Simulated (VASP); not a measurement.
# SnTe (rocksalt type) (Fm-3m) in VASP: notebook

SnTe (rocksalt type) is run at these levels: LDA; tasks: single point.

Program: VASP 6.6.1. These are calculated values, not measurements. Logs are shortened: lines on timing, memory, paths and dates and some standing lists are left out, and cuts for length are marked.

## (1) The cell of the first run

The structure is cubic, space group Fm-3m (No. 225). Conventional cell: a = 5.109 Å, b = 5.109 Å, c = 5.109 Å, α = 90.00°, β = 90.00°, γ = 90.00°. Sn (site symmetry m-3m) has 6 Te at 2.55 Å within 3.4 Å. Within 3.4 Å of Te (site symmetry m-3m) lie 6 Sn at 2.55 Å.

## (2) Single point, LDA (16.67 Å³/atom)

File INCAR:

```
PREC = Accurate
ENCUT = 500
EDIFF = 1E-6
ISMEAR = -1
SIGMA = 0.08
LREAL = F
LASPH = T
NELM = 120
ALGO = Normal
ISIF = 2
LWAVE = F
LCHARG = F
NBANDS = 17
GGA_COMPAT = F
```

File KPOINTS:

```
regular mesh
0
Gamma
  13 13 13
```

File POSCAR:

```
SnTe
1.0
    0.0000000000      2.5543598004      2.5543598004
    2.5543598004      0.0000000000      2.5543598004
    2.5543598004      2.5543598004      0.0000000000
Sn Te
1 1
Direct
    0.0000000000      0.0000000000      0.0000000000
    0.5000000000      0.5000000000      0.5000000000
```

Potentials or basis: VASP PAW LDA potentials, release 64 (Sn_d, Te).

On the command line:

```bash
> cat potpaw_LDA.64/Sn_d/POTCAR potpaw_LDA.64/Te/POTCAR > POTCAR
> mpirun -np 1 vasp_std > vasp.out
```

OUTCAR:

```text
PREC = Accurate
   ENCUT = 500
   EDIFF = 1E-6
   ISMEAR = -1
   LREAL = F
   LASPH = T
   NELM = 120
   ISIF = 2

 ion  position               nearest neighbor table
   1  0.000  0.000  0.000-   2 2.55   2 2.55   2 2.55   2 2.55   2 2.55   2 2.55
   2  0.500  0.500  0.500-   1 2.55   1 2.55   1 2.55   1 2.55   1 2.55   1 2.55

  LATTYP: Found a face centered cubic cell.
 ALAT       =     5.1087196008

  Lattice vectors:

 A1 = (   0.0000000000,   2.5543598004,   2.5543598004)
 A2 = (   2.5543598004,   0.0000000000,   2.5543598004)
 A3 = (   2.5543598004,   2.5543598004,   0.0000000000)

Analysis of symmetry for initial positions (statically):
=====================================================================
 Subroutine PRICEL returns:
 Original cell was already a primitive cell.

 Routine SETGRP: Setting up the symmetry group for a
 face centered cubic supercell.

 Subroutine GETGRP returns: Found 48 space group operations
 (whereof 48 operations were pure point group operations)
 out of a pool of 48 trial point group operations.

The static configuration has the point symmetry O_h .

Analysis of symmetry for dynamics (positions and initial velocities):
=====================================================================
 Subroutine PRICEL returns:
 Original cell was already a primitive cell.

 Routine SETGRP: Setting up the symmetry group for a
 face centered cubic supercell.

 Subroutine GETGRP returns: Found 48 space group operations
 (whereof 48 operations were pure point group operations)
 out of a pool of 48 trial point group operations.

The dynamic configuration has the point symmetry O_h .

 Subroutine INISYM returns: Found 48 space group operations
 (whereof 48 operations are pure point group operations),
 and found     1 'primitive' translations

----------------------------------------------------------------------------------------

                                     Primitive cell

  volume of cell :      33.3331

  direct lattice vectors                    reciprocal lattice vectors
     0.000000000  2.554359800  2.554359800    -0.195743763  0.195743763  0.195743763
     2.554359800  0.000000000  2.554359800     0.195743763 -0.195743763  0.195743763
     2.554359800  2.554359800  0.000000000     0.195743763  0.195743763 -0.195743763

  length of vectors
     3.612410273  3.612410273  3.612410273     0.339038143  0.339038143  0.339038143

  position of ions in fractional coordinates (direct lattice)
     0.000000000  0.000000000  0.000000000
     0.500000000  0.500000000  0.500000000

  ion indices of the primitive-cell ions
   primitive index   ion index
                 1           1
                 2           2

----------------------------------------------------------------------------------------

 KPOINTS: regular mesh

Automatic generation of k-mesh.
 Grid dimensions read from file:
 generate k-points for:   13   13   13

 Generating k-lattice:

  Cartesian coordinates                     Fractional coordinates (reciprocal lattice)
    -0.015057213  0.015057213  0.015057213     0.076923077  0.000000000  0.000000000
     0.015057213 -0.015057213  0.015057213     0.000000000  0.076923077  0.000000000
     0.015057213  0.015057213 -0.015057213     0.000000000  0.000000000  0.076923077

  Length of vectors
     0.026079857  0.026079857  0.026079857

  Shift w.r.t. Gamma in fractional coordinates (k-lattice)
     0.000000000  0.000000000  0.000000000

 Subroutine IBZKPT returns following result:
 ===========================================

 Found     84 irreducible k-points:

 Following reciprocal coordinates:
            Coordinates               Weight
  0.000000  0.000000  0.000000      1.000000
  0.076923  0.000000  0.000000      8.000000
  0.153846  0.000000  0.000000      8.000000
  0.230769  0.000000  0.000000      8.000000
  0.307692  0.000000  0.000000      8.000000
  0.384615  0.000000  0.000000      8.000000
[... 16 lines left out ...]
  0.384615  0.153846  0.000000     24.000000
  0.461538  0.153846  0.000000     24.000000
 [... further k-points ...]
   k-points           NKPTS =     84   k-points in BZ     NKDIM =     84   number of bands    NBANDS=     17
   number of dos      NEDOS =    301   number of ions     NIONS =      2
   total plane-waves  NPLWV =  21952
   dimension x,y,z NGX =    28 NGY =   28 NGZ =   28
   dimension x,y,z NGXF=    56 NGYF=   56 NGZF=   56
   ions per type =               1   1
   NGX,Y,Z   is equivalent  to a cutoff of  12.89, 12.89, 12.89 a.u.
   NGXF,Y,Z  is equivalent  to a cutoff of  25.77, 25.77, 25.77 a.u.
 SYSTEM =  unknown system
   PREC   = accura    normal or accurate (medium, high low for compatibility)
   ISTART =      0    job   : 0-new  1-cont  2-samecut
   ICHARG =      2    charge: 1-file 2-atom 10-const
   ISPIN  =      1    spin polarized calculation?
   LNONCOLLINEAR =      F non collinear calculations
   LSORBIT =      F    spin-orbit coupling
   LASPH  =      T    aspherical Exc in radial PAW
   ENCUT  =  500.0 eV  36.75 Ry    6.06 a.u.   6.59  6.59  6.59*2*pi/ulx,y,z
   NELM   =    120;   NELMIN=  2; NELMDL= -5     # of ELM steps
   EDIFF  = 0.1E-05   stopping-criterion for ELM
   LREAL  =      F    real-space projection
   EDIFFG = 0.1E-04   stopping-criterion for IOM
   NSW    =      0    number of steps for IOM
   IBRION =     -1    ionic relax: 0-MD 1-quasi-New 2-CG
   NFREE  =      0    steps in history (QN), initial steepest desc. (CG)
   ISIF   =      2    stress and relaxation
   ISYM   =      2    0-nonsym 1-usesym 2-fastsym
   POTIM  = 0.5000    time-step for ionic-motion
   TEBEG  =    0.0;   TEEND  =   0.0 temperature during run
   PSTRESS=    0.0 pullay stress
   NELECT =      20.0000    total number of electrons
   NUPDOWN=      -1.0000    fix difference up-down
   EMIN   =  10.00;   EMAX   =-10.00  energy-range for DOS
   EFERMI =   0.00;   METHOD = LEGACY
   ISMEAR =    -1;   SIGMA  =   0.08  broadening in eV -4-tet -1-fermi 0-gaus
   EFERMI_NEDOS =   21; number of points for ismear=-14 and -15
   IALGO  =     38    algorithm
   IMIX   =      4    mixing-type and parameters
     AMIX     =   0.40;   BMIX     =  1.00
     AMIX_MAG =   1.60;   BMIX_MAG =  1.00
  volume/ion in A,a.u.               =      16.67       112.47
  Fermi-wavevector in a.u.,A,eV,Ry     =   1.380785  2.609305 25.940426  1.906568
  Thomas-Fermi vector in A             =   2.505630
   LORBIT       =      0    0 simple, 1 ext, 2 COOP (PROOUT), +10 PAW based schemes
   GGA     = CA    functional components
   LHFCALC =     F    Hartree Fock is set to
   AEXX    =    0.0000 exact exchange contribution
   IVDW    =     0    specifies the selected vdW correction
   LEPSILON=     F    determine dielectric tensor
   LRPA    =     F    only Hartree local field effects (RPA)
 non-spin polarized calculation
  energy-cutoff  :      500.00
  volume of cell :       33.33
 maximum number of plane-waves:       877
   NGX = 13   NGY = 13   NGZ = 13

 number of electron      19.9999992 magnetization

 Free energy of the ion-electron system (eV)
  ---------------------------------------------------
  ext. energy  EPLUGINS =         0.00000000
  ---------------------------------------------------
  free energy    TOTEN  =        -3.17335707 eV

  energy without entropy =       -3.16032043  energy(sigma->0) =       -3.16683875

 E-fermi :  17.2547     XC(G=0): -12.7809

 val. band max:       17.2465334131   @ k =  -0.3077   0.0769   0.0000
 cond. band min:      17.2549084543   @ k =   0.1538   0.1538   0.0000
 fundamental gap:      0.0083750412
 Fermi energy:        17.2546558828

 k-point     1 :       0.0000    0.0000    0.0000
  band No.  band energies     occupation
      1      -5.8590      2.00000
      2      -5.8590      2.00000
      3      -5.7856      2.00000
      4      -5.7856      2.00000
      5      -5.7856      2.00000
      6      -1.9488      2.00000
[... 9 lines left out ...]
     16      21.9078      0.00000
     17      21.9078      0.00000

 k-point     2 :       0.0769    0.0000    0.0000
  band No.  band energies     occupation
      1      -5.8650      2.00000
      2      -5.8650      2.00000
      3      -5.7864      2.00000
      4      -5.7820      2.00000
      5      -5.7820      2.00000
      6      -1.8436      2.00000
[... 9 lines left out ...]
     16      21.6201      0.00000
     17      22.8622      0.00000

 k-point     3 :       0.1538    0.0000    0.0000
  band No.  band energies     occupation
      1      -5.8828      2.00000
      2      -5.8828      2.00000
      3      -5.7890      2.00000
      4      -5.7706      2.00000
      5      -5.7706      2.00000
      6      -1.5284      2.00000
[... 9 lines left out ...]
     16      21.9036      0.00000
     17      24.8984      0.00000

 k-point     4 :       0.2308    0.0000    0.0000
  band No.  band energies     occupation
      1      -5.9095      2.00000
      2      -5.9095      2.00000
      3      -5.7938      2.00000
      4      -5.7528      2.00000
      5      -5.7528      2.00000
      6      -1.0067      2.00000
[... 9 lines left out ...]
     16      22.7156      0.00000
     17      27.3362      0.00000
[... 343 lines left out ...]
      1      -6.0033      2.00000
      2      -5.8708      2.00000
      3      -5.8045      2.00000
      4      -5.7401      2.00000
      5      -5.7254      2.00000
      6      -0.3790      2.00000
[... 9 lines left out ...]
     16      25.2976      0.00000
     17      28.1862      0.00000

 k-point    23 :       0.3846    0.1538    0.0000
  band No.  band energies     occupation
      1      -6.0263      2.00000
      2      -5.8986      2.00000
      3      -5.8019      2.00000
      4      -5.7318      2.00000
      5      -5.7074      2.00000
      6       0.4035      2.00000
[... 9 lines left out ...]
     16      26.9131      0.00000
     17      29.4567      0.00000

 k-point    24 :       0.4615    0.1538    0.0000
  band No.  band energies     occupation
      1      -6.0345      2.00000
      2      -5.9274      2.00000
      3      -5.7978      2.00000
      4      -5.7258      2.00000
      5      -5.6974      2.00000
      6       1.2961      2.00000
[... 9 lines left out ...]
     16      28.3896      0.00000
     17      28.4373      0.00000

 [... further k-points ...]

------------------------ aborting loop because EDIFF is reached ----------------------------------------

  FORCE on cell =-STRESS in cart. coord.  units (eV):
  Direction    XX          YY          ZZ          XY          YZ          ZX
  --------------------------------------------------------------------------------------
  -------------------------------------------------------------------------------------
  Total       24.2267767     24.2267767     24.2267767      0.0000000      0.0000000      0.0000000
  in kB     1164.4745775   1164.4745775   1164.4745775      0.0000000      0.0000000      0.0000000
  external PRESSURE =    1164.4745775 kB  Pullay stress =       0.0000000 kB

 VOLUME and BASIS-vectors are now :
 -----------------------------------------------------------------------------
  energy-cutoff  :      500.00
  volume of cell :       33.33
      direct lattice vectors                 reciprocal lattice vectors
     0.000000000  2.554359800  2.554359800    -0.195743763  0.195743763  0.195743763
     2.554359800  0.000000000  2.554359800     0.195743763 -0.195743763  0.195743763
     2.554359800  2.554359800  0.000000000     0.195743763  0.195743763 -0.195743763

 POSITION                                       TOTAL-FORCE (eV/Angst)
 -----------------------------------------------------------------------------------
      0.00000      0.00000      0.00000         0.000000      0.000000      0.000000
      2.55436      2.55436      2.55436         0.000000      0.000000      0.000000
 -----------------------------------------------------------------------------------
    total drift:                               -0.000000      0.000000      0.000000

  FREE ENERGIE OF THE ION-ELECTRON SYSTEM (eV)
  ---------------------------------------------------
  free  energy   TOTEN  =        -3.1733570724 eV

  energy  without entropy=       -3.1603204328  energy(sigma->0) =       -3.16683875
```

It took 29 s on 1 thread of Intel Xeon 8481C, shared host; peak memory 0.18 GiB.

What came out:

| Item | Value |
| --- | --- |
| Free energy | -3.1734 eV |
| Pressure | 116.4 GPa |

Levels at points of the mesh, in eV from the Fermi level:
| k point | band 6 | band 7 | band 8 | band 9 | band 10 | band 11 | band 12 | band 13 | band 14 | band 15 |
| --- | --- | --- | --- | --- | --- | --- | --- | --- | --- | --- |
| (0.00, 0.00, 0.00) | -19.20 | -3.76 | -3.76 | -3.76 | 0.07 | 3.85 | 3.85 | 3.85 | 4.16 | 4.65 |

Caveat: this odd mesh misses L, so gap, dielectric constants and Born charges aren't listed; the cell stands under pressure; spin-orbit coupling is left out, which moves the levels of the heavy elements.

## (3) Single point, LDA (21.82 Å³/atom)

This run uses another cell than the first one, of 21.82 Å³/atom.

File INCAR:

```
PREC = Accurate ; ENCUT = 500
EDIFF = 1E-6 ; ISMEAR = -1
SIGMA = 0.08 ; LREAL = F
LASPH = T ; NELM = 120
ALGO = Normal ; ISIF = 2
LWAVE = F ; LCHARG = F
NBANDS = 17 ; GGA_COMPAT = F
```

KPOINTS is that of step 2.

File POSCAR:

```
SnTe
1.0
    0.0000000000      2.7942934097      2.7942934097
    2.7942934097      0.0000000000      2.7942934097
    2.7942934097      2.7942934097      0.0000000000
Sn Te
1 1
Direct
    0.0000000000      0.0000000000      0.0000000000
    0.5000000000      0.5000000000      0.5000000000
```

Potentials or basis: VASP PAW LDA potentials, release 64 (Sn_d, Te).

On the command line:

```bash
> cat potpaw_LDA.64/Sn_d/POTCAR potpaw_LDA.64/Te/POTCAR > POTCAR
> mpirun -np 1 vasp_std > vasp.out
```

It took 36 s on 1 thread of Intel Xeon 8481C, shared host; peak memory 0.19 GiB.

Results (log left out):

- Free energy: -7.4762 eV
- Pressure: 34.2 GPa

Levels at points of the mesh, in eV from the Fermi level:
| k point | band 6 | band 7 | band 8 | band 9 | band 10 | band 11 | band 12 | band 13 | band 14 | band 15 |
| --- | --- | --- | --- | --- | --- | --- | --- | --- | --- | --- |
| (0.00, 0.00, 0.00) | -16.07 | -3.14 | -3.14 | -3.14 | -2.74 | 4.05 | 4.05 | 4.05 | 4.14 | 4.14 |

Caveat: this odd mesh misses L, so gap, dielectric constants and Born charges aren't listed; the cell stands under pressure; spin-orbit coupling is left out, which moves the levels of the heavy elements.
